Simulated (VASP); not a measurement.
A run of VASP 6.6.1 is set up as follows.

The input INCAR:

```
SYSTEM = Er3Se
PREC = Accurate
ENCUT = 500
EDIFF = 1E-6
ISMEAR = 0
SIGMA = 0.1
LREAL = .FALSE.
LASPH = .TRUE.
NELM = 200
ALGO = Normal
ISIF = 2
LWAVE = .FALSE.
LCHARG = .FALSE.
GGA = PE
NBANDS = 43
GGA_COMPAT = .FALSE.
LMAXMIX = 6
```

KPOINTS

```
regular mesh
0
G
  6 6 6
  0 0 0
```

The input POSCAR:

```
Er3Se
1.0
    5.9563395885      0.0000000000      0.0000000000
    0.0000000000      5.9563395885      0.0000000000
    0.0000000000      0.0000000000      5.9563395885
Er Se
6 2
Direct
    0.2500000000      0.0000000000      0.5000000000
    0.5000000000      0.7500000000      0.0000000000
    0.7500000000      0.0000000000      0.5000000000
    0.5000000000      0.2500000000      0.0000000000
    0.0000000000      0.5000000000      0.7500000000
    0.0000000000      0.5000000000      0.2500000000
    0.0000000000      0.0000000000      0.0000000000
    0.5000000000      0.5000000000      0.5000000000
```

Potentials or basis: VASP PAW PBE potentials, release 64 (Er_3, Se), 4f in core.

The run is started by

```sh
$ cat potpaw_PBE.64/Er_3/POTCAR potpaw_PBE.64/Se/POTCAR > POTCAR
$ mpirun -np 1 vasp_std > vasp.out
```

What does it give for the pressure?

0.7 GPa.

Predict the band gap on the k mesh.

zero (bands 33 and 34 overlap by 1.24 eV).

Caveat: spin-orbit coupling is left out, which moves the levels of the heavy elements; the 4f electrons are frozen in the core, so they carry no moment and show no levels; the run has no spin polarisation. Spin polarisation is off, so any magnetic state and its effect on volume and gap are missing.

Time and hardware: the PBE single point behind this (8 atoms in its input) took 4.6 min on one MPI rank of Intel Xeon Platinum 8375C (Ice Lake). The host was shared with other jobs, which can slow a run.
